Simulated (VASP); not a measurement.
CaSe: relaxation of cell and atoms with PBE

CaSe:

```
CELL_PARAMETERS angstrom
4.25529 0.00000 0.00000
-2.12764 3.68519 0.00000
0.00000 0.00000 6.93612
ATOMIC_POSITIONS crystal
Ca 0.00000 0.00000 0.00000
Ca 0.00000 0.00000 0.50000
Se 0.33333 0.66667 0.25000
Se 0.66667 0.33333 0.75000
```

```json
{
 "Program": "VASP 6.6.1",
 "Task": "relaxation of cell and atoms",
 "Functional": "PBE",
 "Potentials or basis": "VASP PAW PBE potentials, release 64 (Ca_sv, Se)",
 "Cutoff": "600 eV",
 "k mesh": "6 × 6 × 4",
 "Occupations": "fermi-dirac, width 0.02 eV",
 "Spin": "no spin polarisation",
 "Dipole correction": "no",
 "Further INCAR settings": "ALGO = Normal; EDIFF = 1e-06; IBRION = 2; EDIFFG = -0.005; NSW = 80; ISIF = 3"
}
```

| Quantity | Value |
| --- | --- |
| Relaxed volume | 26.91 Å³/atom |
| Relaxed cell | a = 4.154 Å, b = 4.154 Å, c = 7.204 Å, α = 90.00°, β = 90.00°, γ = 120.00° |
| Space group after relaxing (to 0.1 Å) | P6_3/mmc (No. 194) |
| Energy gained by relaxing | 18.1 meV/atom |
| Ionic steps | 7 |
| Pressure after relaxing | 0.0 GPa |
| Band gap on the k mesh | 2.22 eV (least direct gap 2.45 eV) |

The path:
```tsv
step	energy change (eV)	largest force (eV/Å)	pressure (GPa)	volume (Å³)
1	0.0000	0.0000	-0.27	108.77
2	-0.0640	0.0000	-0.07	108.00
3	-0.0726	0.0000	0.04	107.54
4	-0.0725	0.0000	0.03	107.57
5	-0.0726	0.0000	-0.01	107.67
6	-0.0726	0.0000	-0.01	107.66
7	-0.0726	0.0000	0.00	107.65
```

Final structure:
```
CELL_PARAMETERS angstrom
4.15386 0.00000 0.00000
-2.07693 3.59735 0.00000
0.00000 0.00000 7.20391
ATOMIC_POSITIONS crystal
Ca 0.00000 0.00000 0.00000
Ca 0.00000 0.00000 0.50000
Se 0.33333 0.66667 0.25000
Se 0.66667 0.33333 0.75000
```

Levels at points of the mesh, in eV from the valence-band top:
```
           k point  band 14  band 15  band 16  band 17  band 18  band 19
(0.00, 0.00, 0.00)    -0.35     0.00     0.00     2.45     3.07     3.78
(0.50, 0.00, 0.00)    -1.67    -1.19    -0.85     2.22     3.68     5.01
(0.00, 0.00, 0.50)    -0.60    -0.60    -0.60     3.56     3.56     4.28
(0.50, 0.00, 0.50)    -1.37    -1.02    -1.02     3.03     3.03     4.58
```

It took 5.5 min on 1 thread of Intel Xeon 8259CL (shared host), peak memory 0.26 GiB.

A k mesh can miss the band edges.
